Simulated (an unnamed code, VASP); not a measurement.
**GaAs: VASP beside the unnamed code**

Contents of POSCAR:

```
GaAs
1.0
    0.0000000000      2.8259352812      2.8259352812
    2.8259352812      0.0000000000      2.8259352812
    2.8259352812      2.8259352812      0.0000000000
Ga As
1 1
Direct
    0.0000000000      0.0000000000      0.0000000000
    0.2500000000      0.2500000000      0.2500000000
```

The input INCAR.step1:

```
PREC = Accurate
ENCUT = 520
ISMEAR = 0
SIGMA = 0.05
LREAL = F
LASPH = T
NELM = 80
NBANDS = 16
GGA = PE
ALGO = Normal
EDIFF = 1E-4
LWAVE = T
LCHARG = F
```

Contents of INCAR.step2:

```
PREC = Accurate
ENCUT = 520
EDIFF = 1E-6
ISMEAR = 0
SIGMA = 0.05
LREAL = F
LASPH = T
NELM = 80
ALGO = Normal
ISIF = 2
LWAVE = F
LCHARG = F
METAGGA = R2SCAN
LMIXTAU = T
NBANDS = 16
ISTART = 1
```

The input KPOINTS:

```
regular mesh
0
Gamma
  6 6 6
```

Input for the unnamed code:

```yaml
crystal:
  lattice:
    - [0.0, 2.8259352812, 2.8259352812]
    - [2.8259352812, 0.0, 2.8259352812]
    - [2.8259352812, 2.8259352812, 0.0]
  atoms:
    - { symbol: Ga, position: [0.0, 0.0, 0.0] }
    - { symbol: As, position: [0.25, 0.25, 0.25] }
basis:
  ecutwfc: 500
kpoints:
  mp_grid: { grid: [6, 6, 6] }
hamiltonian:
  xc: r2scan
scf:
  occupations: { method: gaussian, width: 0.05 }
output:
  forces: true
  stress: true
  eigenvalues: true
```

Alike in both runs: task single point; functional r2SCAN; k mesh 6 × 6 × 6; occupations gaussian, width 0.05 eV; no spin polarisation.

|  | VASP | unnamed code |
| --- | --- | --- |
| version | VASP 6.6.1 | unnamed code |
| potentials or method | VASP PAW PBE potentials, release 64 (Ga_d, As) | scalar-relativistic, plane waves, PAW |
| plane-wave cutoff (eV) | 520 | 500 |
| valence electrons in the cell | 18 | 28 |

```csv
,VASP,unnamed code,unnamed code less VASP
gap on the k mesh at the Fermi level (eV),1.00,1.02,+0.020
least direct gap on the mesh (eV),1.00,1.02,+0.020
pressure (GPa),0.7,0.6,-0.10
```

VASP's potentials were made for PBE, not for r2SCAN. VASP's potentials hold 18 valence electrons a cell and the unnamed code's 28, so a difference there can come from the potentials and not from the codes.

How long it took:

- unnamed code: 2.5 s of wall time on 1 thread of an Intel Xeon at 2.3 GHz, started by `dft run input.yaml --threads 1 --pin off --max-ram 4096MiB --backend cpu --events-out ev --progress --plain --runs-dir out`.

Each run was timed once on a shared host, so it is rough. A time includes anything else that the run computed. The unnamed code was a development build.
